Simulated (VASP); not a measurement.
The system is CsNdBr4.

```xyz
6
Lattice="0.0000 5.7661 5.7661 5.7661 0.0000 5.7661 5.7661 5.7661 0.0000" Properties=species:S:1:pos:R:3 pbc="T T T"
Cs    8.6492    8.6492    8.6492
Nd    2.8831    2.8831    2.8831
Br    4.4572    1.3089    4.4572
Br    1.3089    1.3089    1.3089
Br    1.3089    4.4572    4.4572
Br    4.4572    4.4572    1.3089
```

The cell was built from a structure type or drawn by symmetry, and may not be a known phase.

```yaml
Program: VASP 6.6.1
Task: relaxation of cell and atoms
Functional: PBE
Potentials_or_basis: VASP PAW PBE potentials, release 64 (Cs_sv, Nd, Br)
Cutoff: 600 eV
k_mesh: 4 × 4 × 4
Occupations: gaussian, width 0.02 eV
Spin: no spin polarisation
```

At the start: pressure 0.1 GPa; volume 63.90 Å³/atom.

Q: Where does the relaxation end?

A: Over 11 steps the energy falls by 4.2 meV/atom and the volume is 67.75 Å³/atom (+6.0 %); space group F-43m (No. 216, to 0.1 Å) before and after.

The path:
| step | energy change (eV) | largest force (eV/Å) | pressure (GPa) | volume (Å³) |
| --- | --- | --- | --- | --- |
| 1 | 0.0000 | 0.1864 | 0.07 | 383.42 |
| 2 | -0.0066 | 0.1252 | 0.12 | 385.04 |
| 3 | -0.0157 | 0.0593 | 0.25 | 389.93 |
| 4 | -0.0204 | 0.0291 | 0.16 | 394.09 |
| 5 | -0.0245 | 0.0227 | 0.02 | 401.31 |
| 6 | -0.0249 | 0.0405 | -0.02 | 403.83 |
| 7 | -0.0249 | 0.0429 | -0.03 | 404.22 |
| 8 | -0.0252 | 0.0284 | -0.02 | 405.01 |
| 9 | -0.0254 | 0.0138 | -0.01 | 405.78 |
| 10 | -0.0254 | 0.0153 | 0.01 | 407.31 |
| 11 | -0.0255 | 0.0002 | 0.00 | 406.51 |

Final structure:
```yaml
crystal:
  lattice:
    - [0.00000, 5.87958, 5.87958]
    - [5.87958, 0.00000, 5.87958]
    - [5.87958, 5.87958, 0.00000]
  atoms:
    - { symbol: Cs, position: [0.75000, 0.75000, 0.75000] }
    - { symbol: Nd, position: [0.25000, 0.25000, 0.25000] }
    - { symbol: Br, position: [0.11648, 0.65056, 0.11648] }
    - { symbol: Br, position: [0.11648, 0.11648, 0.11648] }
    - { symbol: Br, position: [0.65056, 0.11648, 0.11648] }
    - { symbol: Br, position: [0.11648, 0.11648, 0.65056] }
```

Caveat: an odd number of electrons without spin polarisation forces a metal; a magnetic or distorted state may lie lower; the run has no spin polarisation; semilocal functionals describe open f shells poorly, which spoils levels, moments and volumes.

The PBE cell relaxation behind this (6 atoms in its input) took 22 min (wall time) on one MPI rank of Intel Xeon 6975P-C (Granite Rapids). The command was `mpirun -np 1 vasp_std > vasp.out`. The host was shared with other jobs, which can slow a run.
